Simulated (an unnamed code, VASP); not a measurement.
# Al2Cu in VASP and in the unnamed code

```xyz
3
Lattice="-2.0316 2.0316 2.8730 2.0316 -2.0316 2.8730 2.0316 2.0316 -2.8730" Properties=species:S:1:pos:R:3 pbc="T T T"
Al    0.0000    2.0316    1.4365
Al    2.0316    0.0000    1.4365
Cu    0.0000    0.0000    2.8730
```

Alike in both runs: task single point; functional PBE; k mesh 14 × 14 × 14; occupations fermi-dirac, width 0.15 eV; no spin polarisation.

|  | VASP | unnamed code |
| --- | --- | --- |
| version | VASP 6.6.1 | unnamed code |
| potentials or method | VASP PAW PBE potentials, release 64 (Al, Cu) | scalar-relativistic, plane waves, PAW |
| plane-wave cutoff (eV) | 520 | 420 |
| valence electrons in the cell | 17 | 25 |

```tsv
	VASP	unnamed code	unnamed code less VASP
gap on the k mesh at the Fermi level (eV)	none	none	-
pressure (GPa)	2.1	2.0	-0.08
```

A gap of «none» marks a metal or a gap that the smearing closes. VASP's potentials hold 17 valence electrons a cell and the unnamed code's 25, so a difference there can come from the potentials and not from the codes. The unnamed code's warnings: structure snapped to symmetry.

How long it took:

- unnamed code: 3.1 s of wall time on 1 thread of an AMD EPYC 7R43 (Zen 3), started by `dft run input.yaml --threads 1 --pin off --max-ram 3072MiB --backend cpu --events-out ev --progress --plain --runs-dir out`.

Each time is that of a single run on a shared host, so it is rough. A run may also have computed things that aren't shown. The unnamed code was a development build. These times show the scale of the cost.
